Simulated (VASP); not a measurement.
Here is a VASP 6.6.1 calculation.

The input POSCAR:

```
Rb
1.0
    5.1475747325      0.0000000000      0.0000000000
    2.5737873662      4.4579304862      0.0000000000
    0.0000000000      0.0000000000     20.4059543383
Rb
3
Direct
    0.0000000000      0.0000000000      0.2940318252
    0.3333333333      0.3333333333      0.5000000000
    0.6666666667      0.6666666667      0.7059681748
```

File INCAR.step1:

```
SYSTEM = Rb
PREC = Accurate ; ENCUT = 440
ISMEAR = -1 ; SIGMA = 0.05
LREAL = .False. ; LASPH = .True.
NELM = 120 ; LDIPOL = .True.
IDIPOL = 3 ; DIPOL = 0.5 0.5 0.500
NBANDS = 20 ; GGA = PE
ALGO = Normal ; EDIFF = 1E-5
LWAVE = .True. ; LCHARG = .False.
GGA_COMPAT = .False. ; NELMDL = -8
```

Contents of INCAR.step2:

```
SYSTEM = Rb
PREC = Accurate ; ENCUT = 440
EDIFF = 1E-6 ; ISMEAR = -1
SIGMA = 0.05 ; LREAL = .False.
LASPH = .True. ; NELM = 120
ALGO = Normal ; ISIF = 2
LWAVE = .False. ; LCHARG = .False.
LDIPOL = .True. ; IDIPOL = 3
DIPOL = 0.5 0.5 0.500 ; METAGGA = R2SCAN
LMIXTAU = .True. ; NBANDS = 20
ISTART = 1 ; GGA_COMPAT = .False.
```

File KPOINTS:

```
Automatic mesh
0
Gamma
  4 4 1
  0 0 0
```

Potentials or basis: VASP PAW PBE potentials, release 64 (Rb_sv).

Command:

```console
$ cat potpaw_PBE.64/Rb_sv/POTCAR > POTCAR
$ cp INCAR.step1 INCAR
$ mpirun -np 1 vasp_std > vasp.out
$ cp INCAR.step2 INCAR
$ mpirun -np 1 vasp_std > vasp.out
```

(1) Estimate the largest force.

(2) Estimate the band gap on the k mesh.

Answers

(1) 0.013 eV/Å.

(2) zero (an odd number of electrons rules out a gap without spin polarisation).

Caveat: the PAW data sets were made with another functional, which shifts forces and pressure a little.

Cost: the r2SCAN single point behind this (3 atoms in its input) took 4.1 min on one MPI rank of Intel Xeon (Emerald Rapids). The host was shared with other jobs, which can slow a run.
